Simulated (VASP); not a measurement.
Runs of VASP 6.6.1 on Zn3BiO. The structure is that of space group Pm-3m (No. 221), or close to it. The cells are those of the table. The cell was generated, and may not be a known phase.

```tsv
task	cell	k mesh	cutoff (eV)	gap on the mesh (eV)	pressure (GPa)
single point	a = 4.285 Å, 5 atoms	4 × 4 × 4	520	none	(a)
single point	a = 4.425 Å, 5 atoms	4 × 4 × 4	520	none	0.6
relaxation of cell and atoms	relaxed from a = 4.425 Å, 5 atoms	8 × 8 × 8	600	none	0.1
relaxation of cell and atoms	relaxed from a = 4.285 Å, 5 atoms	4 × 4 × 4	600	none	0.0
single point	a = 4.424 Å, 5 atoms	8 × 8 × 8	520	none	0.2
```

Alike in all rows: level PBE; potentials or basis VASP PAW PBE potentials, release 64 (Zn, Bi_d, O); no spin polarisation; smearing gaussian 0.1 eV.

Estimate the missing entries.

(a) 9.0.

Caveats: some runs use coarse meshes; spin-orbit coupling is left out, which moves the levels of the heavy elements; the relaxation stopped at its first step, so nothing moved (at least some runs).

A k mesh can miss the band edges, and the runs leave out spin-orbit coupling on Bi.

A gap of «none» marks levels without a gap at the run's occupations.

Wall-clock times with 5 atoms in the input: PBE single point (3 runs), 13 to 58 s each; PBE cell relaxation (2 runs), 51 to 60 s each. They ran on one MPI rank of Intel Xeon 8481C. Launch command: `mpirun -np 1 vasp_std > vasp.out`. Each time covers all that its run computed. The hosts were shared with other jobs.
